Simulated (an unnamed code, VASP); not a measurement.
**P: VASP beside the unnamed code**

The input INCAR:

```
PREC = Accurate
ENCUT = 520
EDIFF = 1E-6
ISMEAR = 0
SIGMA = 0.15
LREAL = False
LASPH = True
NELM = 100
ALGO = Normal
ISIF = 2
LWAVE = False
LCHARG = False
GGA = PE
NBANDS = 12
```

File KPOINTS:

```
Automatic mesh
0
Gamma
  24 24 12
```

POSCAR

```
P
1.0
    2.5323653337      0.0000000000      0.0051694020
    0.0000000000      2.3848871039      0.0000000000
   -0.0105608953      0.0000000000      4.8446881202
P
2
Direct
    0.9999995512      0.0000000000      0.2500188639
    0.0000004488      0.0000000000      0.7499811361
```

Input for the unnamed code:

```yaml
crystal:
  lattice:
    - [2.5323653337, 0.0, 0.005169402]
    - [0.0, 2.3848871039, 0.0]
    - [-0.0105608953, 0.0, 4.8446881202]
  atoms:
    - { symbol: P, position: [0.9999995512, 0.0, 0.2500188639] }
    - { symbol: P, position: [4.488e-07, 0.0, 0.7499811361] }
basis:
  ecutwfc: 420
kpoints:
  mp_grid: { grid: [24, 24, 12] }
hamiltonian:
  xc: pbe
scf:
  occupations: { method: gaussian, width: 0.15 }
output:
  forces: true
  stress: true
  eigenvalues: true
```

Change from the starting cell: strain +0.0300 x Voigt [1, -1, 0, 0, 0, 0], atoms carried along.

Alike in both runs: task single point; functional PBE; k mesh 24 × 24 × 12; occupations gaussian, width 0.15 eV; no spin polarisation.

|  | VASP | unnamed code |
| --- | --- | --- |
| version | VASP 6.6.1 | unnamed code |
| potentials or method | VASP PAW PBE potentials, release 64 (P) | scalar-relativistic, plane waves, PAW |
| plane-wave cutoff (eV) | 520 | 420 |
| valence electrons in the cell | 10 | 10 |

|  | VASP | unnamed code | unnamed code less VASP |
| --- | --- | --- | --- |
| gap on the k mesh at the Fermi level (eV) | none | none | - |
| pressure (GPa) | 0.5 | 0.8 | +0.28 |
| traceless stress, the component that is largest in VASP (GPa) | -7.56 | -7.63 | -0.070 |

A gap of «none» marks a metal or a gap that the smearing closes.

Run times:

- unnamed code: 15 s of wall time on 1 thread of an Intel Xeon 6975P-C (Granite Rapids), started by `dft run input.yaml --threads 1 --pin off --max-ram 2560MiB --backend cpu --events-out ev --progress --plain --runs-dir out`.

Each time is that of a single run on a shared host, so it is rough. A time includes anything else that the run computed. The unnamed code was a development build.
